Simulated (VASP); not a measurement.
# Al: single point with PBEsol

The system is Al, a slab with vacuum.

```
Al
1.0
     2.92611    0.00000    0.00000
    -1.46305    2.53408    0.00000
     0.00000    0.00000   35.88639
Al
4
Direct
  0.00000 0.00000 0.64277
  0.66667 0.33333 0.70754
  0.33333 0.66667 0.77215
  0.00000 0.00000 0.83674
```

```
Program                : VASP 6.6.1
Task                   : single point
Functional             : PBEsol
Potentials or basis    : VASP PAW PBE potentials, release 64 (Al)
Cutoff                 : 400 eV
k mesh                 : 15 × 15 × 1
Occupations            : methfessel-paxton, width 0.1 eV
Spin                   : no spin polarisation
Dipole correction      : yes
Further INCAR settings : ALGO = Normal; EDIFF = 1e-06; NBANDS = 14; NELMDL = -8
```

```
Largest force          : 0.134 eV/Å
Band gap on the k mesh : zero (bands 6 and 7 overlap by 1.91 eV)
```

Forces on the atoms (eV/Å):
```
Al   0.000  0.000  0.134
Al   0.000  0.000  0.072
Al   0.000  0.000 -0.088
Al   0.000  0.000 -0.118
```

Levels at points of the mesh, in eV from the Fermi level:
```
           k point  band 2  band 3  band 4  band 5  band 6  band 7  band 8  band 9  band 10  band 11
(0.00, 0.00, 0.00)   -9.46   -7.80   -5.55   -3.13   -0.24    2.30    3.66    4.02     4.35     4.39
```

It took 2.2 min on 1 thread of Intel Xeon 8481C, with other jobs on the host, peak memory 0.3 GiB.

Caveat: the PAW data sets were made with another functional, which shifts forces and pressure a little.
